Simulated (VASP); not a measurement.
SrTe: single point with PBE

Crystal: SrTe.

```
CELL_PARAMETERS angstrom
0.00000 3.53859 3.53859
3.53859 0.00000 3.53859
3.53859 3.53859 0.00000
ATOMIC_POSITIONS crystal
Sr 0.00000 0.00000 0.00000
Te 0.25000 0.25000 0.25000
```

This cell differs from its parent crystal: strain -5.0%.

```
Program                : VASP 6.6.1
Task                   : single point
Functional             : PBE
Potentials or basis    : VASP PAW PBE potentials, release 64 (Sr_sv, Te)
Cutoff                 : 500 eV
k mesh                 : 6 × 6 × 6
Occupations            : fermi-dirac, width 0.02 eV
Spin                   : no spin polarisation
Dipole correction      : no
Further INCAR settings : ALGO = Normal; EDIFF = 1e-06; NBANDS = 15
```

* Pressure: 4.9 GPa
* Band gap on the k mesh: 3.04 eV

Levels at points of the mesh, in eV from the valence-band top:
```csv
k point,band 4,band 5,band 6,band 7,band 8,band 9,band 10,band 11,band 12,band 13
"(0.00, 0.00, 0.00)",-15.83,-8.97,-0.29,-0.29,-0.29,3.09,5.01,5.01,7.26,7.26
"(0.50, 0.00, 0.00)",-15.84,-8.61,-1.17,-0.14,-0.14,4.58,5.13,5.13,5.37,6.21
"(0.50, 0.50, 0.00)",-15.86,-8.50,-1.36,0.00,0.00,3.04,4.41,5.97,5.97,6.09
```

Run time: 21 s on 1 thread of Intel(R) Xeon(R) Platinum 8559C (Emerald Rapids), with other jobs on the host, peak memory 0.21 GiB.

Caveat: the cell differs from its parent crystal (strain -5.0%); the cell stands under pressure; spin-orbit coupling is left out, which moves the levels of the heavy elements. A k mesh can miss the band edges.
